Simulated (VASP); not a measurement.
# Si (a cell with a defect) in VASP: notebook, part 2 of 2

VASP 6.6.1. Earlier steps stand in the parts before.

## (4) Single point, PBE

Contents of INCAR:

```
ALGO = Normal
EDIFF = 1E-6
ENCUT = 520
GGA = PE
ISIF = 2
ISMEAR = 0
LASPH = True
LCHARG = False
LREAL = Auto
LWAVE = False
NBANDS = 48
NELM = 100
PREC = Accurate
SIGMA = 0.02
```

Contents of KPOINTS:

```
k-points
0
Gamma
  2 2 2
```

Contents of POSCAR:

```
Si
1.0
    0.0000000000      5.4300000000      5.4300000000
    5.4300000000      0.0000000000      5.4300000000
    5.4300000000      5.4300000000      0.0000000000
Si
17
Direct
    0.0000377709      0.0000453474     -0.0002023156
    0.1245240531      0.1245238685      0.1245398223
    0.0030543632      0.0030428350      0.4968406421
    0.1246652299      0.1246648363      0.6260060477
    0.0029013082      0.4968989170      0.0032477266
    0.1245549892      0.6263192954      0.1245708889
    0.0031075942      0.4970381024      0.4968689219
    0.1312191010      0.6229460714      0.6228790747
    0.4968968657      0.0028948434      0.0032528267
    0.6263095756      0.1245581260      0.1245742877
    0.4970357119      0.0031015700      0.4968719748
    0.6229595152      0.1311751677      0.6228952452
    0.4969294360      0.4969349262      0.0033025415
    0.6224538276      0.6224564710      0.1326132326
    0.4997885478      0.4997464267      0.5011278557
    0.6231014810      0.6231021957      0.6230478777
    0.7497610995      0.7497167298      0.7512295794
```

Potentials or basis: VASP PAW PBE potentials, release 64 (Si).

Started as:

```bash
$ cat potpaw_PBE.64/Si/POTCAR > POTCAR
$ mpirun -np 1 vasp_std > vasp.out
```

OUTCAR:

```text
EDIFF = 1E-6
   ENCUT = 520
   GGA = PE
   ISIF = 2
   ISMEAR = 0
   LASPH = True
   LREAL = Auto
   NELM = 100
   PREC = Accurate

 ion  position               nearest neighbor table
   1  0.000  0.000  1.000-   2 2.34   6 2.34  10 2.34   4 2.34
   2  0.125  0.125  0.125-   3 2.33   9 2.34   5 2.34   1 2.34
   3  0.003  0.003  0.497-   2 2.33   4 2.34  12 2.38   8 2.38  17 2.75
   4  0.125  0.125  0.626-  11 2.34   7 2.34   3 2.34   1 2.34
   5  0.003  0.497  0.003-   2 2.34   6 2.34   8 2.38  14 2.39  17 2.74
   6  0.125  0.626  0.125-   7 2.33  13 2.34   5 2.34   1 2.34
   7  0.003  0.497  0.497-   6 2.33   4 2.34  16 2.38   8 2.38  17 2.75
   8  0.131  0.623  0.623-  15 2.31   7 2.38   3 2.38   5 2.38  17 2.39
   9  0.497  0.003  0.003-   2 2.34  10 2.34  12 2.38  14 2.39  17 2.74
  10  0.626  0.125  0.125-  11 2.33  13 2.34   9 2.34   1 2.34
  11  0.497  0.003  0.497-  10 2.33   4 2.34  16 2.38  12 2.38  17 2.75
  12  0.623  0.131  0.623-  15 2.31  11 2.38   3 2.38   9 2.38  17 2.39
  13  0.497  0.497  0.003-   6 2.34  10 2.34  16 2.38  14 2.38  17 2.75
  14  0.622  0.622  0.133-  15 2.31  13 2.38   9 2.39   5 2.39  17 2.39
  15  0.500  0.500  0.501-  14 2.31   8 2.31  12 2.31  16 2.31
  16  0.623  0.623  0.623-  15 2.31  11 2.38   7 2.38  13 2.38  17 2.39
  17  0.750  0.750  0.751-  14 2.39  16 2.39   8 2.39  12 2.39   5 2.74   9 2.74  13 2.75   3 2.75
                             7 2.75  11 2.75

  LATTYP: Found a face centered cubic cell.
 ALAT       =    10.8600000000

  Lattice vectors:

 A1 = (   0.0000000000,   5.4300000000,   5.4300000000)
 A2 = (   5.4300000000,   0.0000000000,   5.4300000000)
 A3 = (   5.4300000000,   5.4300000000,   0.0000000000)

Analysis of symmetry for initial positions (statically):
=====================================================================
 Subroutine PRICEL returns:
 Original cell was already a primitive cell.

 Routine SETGRP: Setting up the symmetry group for a
 face centered cubic supercell.

 Subroutine GETGRP returns: Found  1 space group operations
 (whereof  1 operations were pure point group operations)
 out of a pool of 48 trial point group operations.

The static configuration has the point symmetry C_1 .

Analysis of symmetry for dynamics (positions and initial velocities):
=====================================================================
 Subroutine PRICEL returns:
 Original cell was already a primitive cell.

 Routine SETGRP: Setting up the symmetry group for a
 face centered cubic supercell.

 Subroutine GETGRP returns: Found  1 space group operations
 (whereof  1 operations were pure point group operations)
 out of a pool of 48 trial point group operations.

The dynamic configuration has the point symmetry C_1 .

 Subroutine INISYM returns: Found  1 space group operations
 (whereof  1 operations are pure point group operations),
 and found     1 'primitive' translations

----------------------------------------------------------------------------------------

                                     Primitive cell

  volume of cell :     320.2060

  direct lattice vectors                    reciprocal lattice vectors
     0.000000000  5.430000000  5.430000000    -0.092081031  0.092081031  0.092081031
     5.430000000  0.000000000  5.430000000     0.092081031 -0.092081031  0.092081031
     5.430000000  5.430000000  0.000000000     0.092081031  0.092081031 -0.092081031

[... 77 lines left out ...]
  0.500000  0.000000  0.500000      1.000000
   k-points           NKPTS =      8   k-points in BZ     NKDIM =      8   number of bands    NBANDS=     48
   number of dos      NEDOS =    301   number of ions     NIONS =     17
   total plane-waves  NPLWV = 216000
   dimension x,y,z NGX =    60 NGY =   60 NGZ =   60
   dimension x,y,z NGXF=   120 NGYF=  120 NGZF=  120
   ions per type =              17
   NGX,Y,Z   is equivalent  to a cutoff of  12.99, 12.99, 12.99 a.u.
   NGXF,Y,Z  is equivalent  to a cutoff of  25.98, 25.98, 25.98 a.u.
 SYSTEM =  unknown system
   PREC   = accura    normal or accurate (medium, high low for compatibility)
   ISTART =      0    job   : 0-new  1-cont  2-samecut
   ICHARG =      2    charge: 1-file 2-atom 10-const
   ISPIN  =      1    spin polarized calculation?
   LNONCOLLINEAR =      F non collinear calculations
   LSORBIT =      F    spin-orbit coupling
   LASPH  =      T    aspherical Exc in radial PAW
   ENCUT  =  520.0 eV  38.22 Ry    6.18 a.u.  14.28 14.28 14.28*2*pi/ulx,y,z
   NELM   =    100;   NELMIN=  2; NELMDL= -5     # of ELM steps
   EDIFF  = 0.1E-05   stopping-criterion for ELM
   LREAL  =      T    real-space projection
   EDIFFG = 0.1E-04   stopping-criterion for IOM
   NSW    =      0    number of steps for IOM
   IBRION =     -1    ionic relax: 0-MD 1-quasi-New 2-CG
   NFREE  =      0    steps in history (QN), initial steepest desc. (CG)
   ISIF   =      2    stress and relaxation
   ISYM   =      2    0-nonsym 1-usesym 2-fastsym
   POTIM  = 0.5000    time-step for ionic-motion
   TEBEG  =    0.0;   TEEND  =   0.0 temperature during run
   PSTRESS=    0.0 pullay stress
   NELECT =      68.0000    total number of electrons
   NUPDOWN=      -1.0000    fix difference up-down
   EMIN   =  10.00;   EMAX   =-10.00  energy-range for DOS
   EFERMI =   0.00;   METHOD = LEGACY
   ISMEAR =     0;   SIGMA  =   0.02  broadening in eV -4-tet -1-fermi 0-gaus
   EFERMI_NEDOS =   21; number of points for ismear=-14 and -15
   IALGO  =     38    algorithm
   IMIX   =      4    mixing-type and parameters
     AMIX     =   0.40;   BMIX     =  1.00
     AMIX_MAG =   1.60;   BMIX_MAG =  1.00
  volume/ion in A,a.u.               =      18.84       127.11
  Fermi-wavevector in a.u.,A,eV,Ry     =   0.976715  1.845724 12.979587  0.953973
  Thomas-Fermi vector in A             =   2.107356
   LORBIT       =      0    0 simple, 1 ext, 2 COOP (PROOUT), +10 PAW based schemes
   GGA     = PE    functional components
   LHFCALC =     F    Hartree Fock is set to
   AEXX    =    0.0000 exact exchange contribution
   IVDW    =     0    specifies the selected vdW correction
   LEPSILON=     F    determine dielectric tensor
   LRPA    =     F    only Hartree local field effects (RPA)
 non-spin polarized calculation
 Gauss-broadening in eV      SIGMA  =   0.02
  energy-cutoff  :      520.00
  volume of cell :      320.21
 maximum number of plane-waves:      8646
 NGX is ok and might be reduce to    60
   NGX = 29   NGY = 29   NGZ = 29

 number of electron      68.0000001 magnetization

 Free energy of the ion-electron system (eV)
  ---------------------------------------------------
  ext. energy  EPLUGINS =         0.00000000
  ---------------------------------------------------
  free energy    TOTEN  =       -87.99002176 eV

  energy without entropy =      -87.98616520  energy(sigma->0) =      -87.98809348

 E-fermi :   6.9201     XC(G=0):  -9.6743

 val. band max:        6.6785239547   @ k =   0.0000   0.0000   0.0000
 cond. band min:       6.9261829311   @ k =   0.5000   0.5000   0.0000
 fundamental gap:      0.2476589765
 Fermi energy:         6.9201140668

 k-point     1 :       0.0000    0.0000    0.0000
  band No.  band energies     occupation
      1      -6.3177      2.00000
      2      -3.7727      2.00000
      3      -3.6281      2.00000
      4      -3.6271      2.00000
      5      -3.6270      2.00000
      6      -2.8075      2.00000
[... 381 lines left out ...]
     45      10.1220      0.00000
     46      10.1273      0.00000
 [bands above 46 left out]

------------------------ aborting loop because EDIFF is reached ----------------------------------------

  FORCE on cell =-STRESS in cart. coord.  units (eV):
  Direction    XX          YY          ZZ          XY          YZ          ZX
  --------------------------------------------------------------------------------------
  -------------------------------------------------------------------------------------
  Total       10.6727053     10.6731622     10.6673362      0.0039070     -0.0006732     -0.0006772
  in kB       53.4017655     53.4040515     53.3749006      0.0195490     -0.0033686     -0.0033883
  external PRESSURE =      53.3935726 kB  Pullay stress =       0.0000000 kB

 VOLUME and BASIS-vectors are now :
 -----------------------------------------------------------------------------
  energy-cutoff  :      520.00
  volume of cell :      320.21
      direct lattice vectors                 reciprocal lattice vectors
     0.000000000  5.430000000  5.430000000    -0.092081031  0.092081031  0.092081031
     5.430000000  0.000000000  5.430000000     0.092081031 -0.092081031  0.092081031
     5.430000000  5.430000000  0.000000000     0.092081031  0.092081031 -0.092081031

 POSITION                                       TOTAL-FORCE (eV/Angst)
 -----------------------------------------------------------------------------------
      5.42915      5.42911      0.00045        -0.000774     -0.000820      0.000207
      1.35242      1.35242      1.35233        -0.003987     -0.004145      0.001014
      2.71437      2.71443      0.03311         0.001863      0.002007     -0.010375
      4.07614      4.07615      1.35386         0.004958      0.004777     -0.006802
      2.71580      0.03339      2.71392         0.001788     -0.011407     -0.000637
      4.07733      1.35275      4.07725        -0.001042     -0.005950      0.004149
[... 9 lines left out ...]
      6.76659      6.76659      6.76689        -0.001293     -0.001083     -0.008725
      8.15014      8.15038      8.14216         0.000640      0.000543      0.000456
 -----------------------------------------------------------------------------------
    total drift:                                0.003558      0.003694      0.001222

  FREE ENERGIE OF THE ION-ELECTRON SYSTEM (eV)
  ---------------------------------------------------
  free  energy   TOTEN  =       -87.9900217558 eV

  energy  without entropy=      -87.9861651989  energy(sigma->0) =      -87.98809348
```

It took 2 min on 1 thread of Intel Xeon 6975P-C (Granite Rapids), shared host; peak memory 0.46 GiB.

What came out:

| Quantity | Value |
| --- | --- |
| Free energy | -87.9900 eV |
| Pressure | 5.3 GPa |
| Largest force | 0.018 eV/Å |
| Band gap on the k mesh | zero (band 34 reaches 6.93 eV, above the bottom of band 35 at 6.67 eV) |

Forces in eV/Å, atoms in the order of the input:
```
Si  -0.001 -0.001  0.000
Si  -0.004 -0.004  0.001
Si   0.002  0.002 -0.010
Si   0.005  0.005 -0.007
Si   0.002 -0.011 -0.001
Si  -0.001 -0.006  0.004
Si   0.011  0.002 -0.001
Si   0.004  0.007 -0.002
Si  -0.011  0.002 -0.001
Si  -0.006 -0.001  0.004
Si   0.002  0.011 -0.001
Si   0.008  0.003 -0.001
Si   0.001  0.001  0.011
Si  -0.010 -0.009  0.012
Si   0.000  0.000  0.000
Si  -0.001 -0.001 -0.009
Si   0.001  0.001  0.000
```

Levels at points of the mesh, in eV from the Fermi level:
```
           k point  band 31  band 32  band 33  band 34  band 35  band 36  band 37  band 38
(0.00, 0.00, 0.00)    -0.83    -0.83    -0.83    -0.25    -0.25    -0.24     0.08     0.08
(0.50, 0.00, 0.00)    -1.58    -1.44    -1.44    -0.35     0.52     0.53     0.89     0.89
(0.00, 0.50, 0.00)    -1.58    -1.44    -1.44    -0.35     0.52     0.53     0.89     0.89
(0.00, 0.00, 0.50)    -1.59    -1.44    -1.44    -0.35     0.53     0.53     0.89     0.89
(0.50, 0.50, 0.50)    -1.58    -1.44    -1.44    -0.35     0.52     0.53     0.89     0.89
(0.50, 0.50, 0.00)    -2.03    -1.90    -1.00     0.01     0.71     1.01     1.02     1.14
(0.00, 0.50, 0.50)    -2.03    -1.90    -1.00     0.01     0.71     1.01     1.02     1.14
(0.50, 0.00, 0.50)    -2.03    -1.90    -1.00     0.01     0.71     1.01     1.02     1.14
```

Caveat: the k points lie up to 0.50 Å⁻¹ apart.

## (5) Single point, PBE

Contents of INCAR:

```
  ALGO = Normal
  EDIFF = 1E-6
  ENCUT = 520
  GGA = PE
  ISIF = 2
  ISMEAR = 0
  LASPH = True
  LCHARG = False
  LREAL = Auto
  LWAVE = False
  NBANDS = 48
  NELM = 100
  PREC = Accurate
  SIGMA = 0.02
```

KPOINTS is that of step 4.

Contents of POSCAR:

```
Si
1.0
    0.0000000000      5.4300000000      5.4300000000
    5.4300000000      0.0000000000      5.4300000000
    5.4300000000      5.4300000000      0.0000000000
Si
17
Direct
    0.0025640884      0.0013913444     -0.0065767956
    0.1280396869      0.1274569982      0.1219698895
    0.0020594843      0.0014552486      0.5020191529
    0.1254137201      0.1240008287      0.6247693370
   -0.0012442910      0.4996505525      0.0004523941
    0.1286006446      0.6210674954      0.1217052486
    0.0025733886      0.4926139042      0.5020348987
    0.1281577348      0.6212691529      0.6280435543
    0.5005224678     -0.0015186004      0.0003994475
    0.6224406077      0.1274343462      0.1220671271
    0.4940636280      0.0014949355      0.5021743094
    0.6220891344      0.1275915285      0.6280436464
    0.5010695212      0.4996393186      0.0005566298
    0.6251267035      0.6246850829      0.1250545120
    0.5006647330      0.4997546041      0.4987380295
    0.6222980663      0.6212518416      0.6281540516
    0.8754976059      0.8737395948      0.3749003683
```

Started as:

```bash
$ cat potpaw_PBE.64/Si/POTCAR > POTCAR
$ mpirun -np 1 vasp_std > vasp.out
```

It took 2.2 min on 1 thread of Intel Xeon 6975P-C (Granite Rapids), shared host; peak memory 0.46 GiB.

Results (log left out):

* Free energy: -87.9901 eV
* Pressure: 5.4 GPa
* Largest force: 0.020 eV/Å
* Band gap on the k mesh: zero (band 34 reaches 6.93 eV, above the bottom of band 35 at 6.67 eV)

Forces on the atoms (eV/Å):
```
Si  -0.007  0.001 -0.001
Si  -0.011  0.008 -0.007
Si   0.005  0.012  0.007
Si   0.005  0.001  0.001
Si   0.013 -0.003  0.012
Si   0.011 -0.001 -0.003
Si  -0.006  0.001 -0.002
Si  -0.006 -0.005  0.002
Si  -0.001  0.011 -0.007
Si  -0.012  0.004 -0.011
Si   0.001 -0.004 -0.010
Si  -0.014  0.006 -0.007
Si   0.010 -0.011  0.003
Si   0.003 -0.001  0.002
Si   0.013 -0.009  0.012
Si  -0.007 -0.004  0.005
Si   0.002 -0.006  0.005
```

Levels at points of the mesh, in eV from the Fermi level:
| k point | band 30 | band 31 | band 32 | band 33 | band 34 | band 35 | band 36 | band 37 | band 38 | band 39 |
| --- | --- | --- | --- | --- | --- | --- | --- | --- | --- | --- |
| (0.00, 0.00, 0.00) | -1.76 | -0.83 | -0.83 | -0.83 | -0.25 | -0.25 | -0.25 | 0.08 | 0.08 | 0.40 |
| (0.50, 0.00, 0.00) | -1.59 | -1.59 | -1.44 | -1.44 | -0.35 | 0.53 | 0.53 | 0.89 | 0.89 | 1.28 |
| (0.00, 0.50, 0.00) | -1.59 | -1.58 | -1.44 | -1.44 | -0.35 | 0.53 | 0.53 | 0.89 | 0.89 | 1.28 |
| (0.00, 0.00, 0.50) | -1.59 | -1.58 | -1.44 | -1.44 | -0.35 | 0.53 | 0.53 | 0.89 | 0.89 | 1.28 |
| (0.50, 0.50, 0.50) | -1.59 | -1.59 | -1.44 | -1.44 | -0.35 | 0.53 | 0.53 | 0.89 | 0.89 | 1.28 |
| (0.50, 0.50, 0.00) | -2.03 | -2.03 | -1.90 | -1.00 | 0.01 | 0.71 | 1.01 | 1.02 | 1.14 | 1.89 |
| (0.00, 0.50, 0.50) | -2.03 | -2.03 | -1.90 | -1.00 | 0.01 | 0.71 | 1.01 | 1.02 | 1.14 | 1.89 |
| (0.50, 0.00, 0.50) | -2.03 | -2.03 | -1.90 | -1.00 | 0.01 | 0.71 | 1.01 | 1.02 | 1.14 | 1.89 |

Caveat: the k points lie up to 0.50 Å⁻¹ apart.
